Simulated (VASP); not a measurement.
Write the native input for VASP 6.6.1 that does the following.

- Task: single point
- Functional: PBE
- Dispersion: D3(BJ)
- Potentials or basis: VASP PAW PBE potentials, release 64 (Si)
- Cutoff: 520 eV
- k mesh: 9 × 9 × 1
- Occupations: gaussian, width 0.1 eV
- Spin: no spin polarisation
- Dipole correction: yes
- Further INCAR settings: ALGO = Normal; EDIFF = 1e-06; NBANDS = 16

The structure of Si lies in POSCAR:

```
Si
1.0
    3.8472023583      0.0000000000      0.0000000000
   -1.9236011791      3.3317749758      0.0000000000
    0.0000000000      0.0000000000     18.4446971457
Si
4
Direct
    0.3333333333      0.6666666667      0.2695814701
    0.6666666667      0.3333333333      0.2439725610
    0.4444444444      0.5555555556      0.5825358400
    0.7777777778      0.2222222222      0.5569269309
```

These files were run (other wordings do the same):

INCAR

```
SYSTEM = Si
PREC     = Accurate       ! precision mode
ENCUT    = 520            ! plane-wave cutoff, eV
EDIFF    = 1E-6           ! SCF threshold, eV
ISMEAR   = 0              ! smearing method
SIGMA    = 0.1            ! smearing width, eV
LREAL    = .False.        ! projectors in reciprocal space
LASPH    = .True.         ! aspherical terms in the spheres
NELM     = 100            ! most SCF steps
ALGO     = Normal         ! electronic algorithm
ISIF     = 2              ! what is computed and relaxed
LWAVE    = .False.        ! write WAVECAR
LCHARG   = .False.        ! write CHGCAR
LDIPOL   = .True.       
IDIPOL   = 3            
DIPOL    = 0.5 0.5 0.413
GGA      = PE             ! functional
IVDW     = 12             ! dispersion correction
NBANDS   = 16             ! bands
```

KPOINTS

```
Automatic mesh
0
Gamma
  9 9 1
  0 0 0
```

Potentials or basis: VASP PAW PBE potentials, release 64 (Si).

The run is started by

```bash
$ cat potpaw_PBE.64/Si/POTCAR > POTCAR
$ mpirun -np 1 vasp_std > vasp.out
```

Results of the run:

```yaml
Largest_force: 0.035 eV/Å
Band_gap_on_the_k_mesh: 0.10 eV, direct
Dispersion_energy_per_atom: -0.210 eV
```

Wall time 70 s on 1 thread of AMD EPYC 9R45 96-Core Processor (Zen 5) (shared host), peak memory 0.33 GiB.
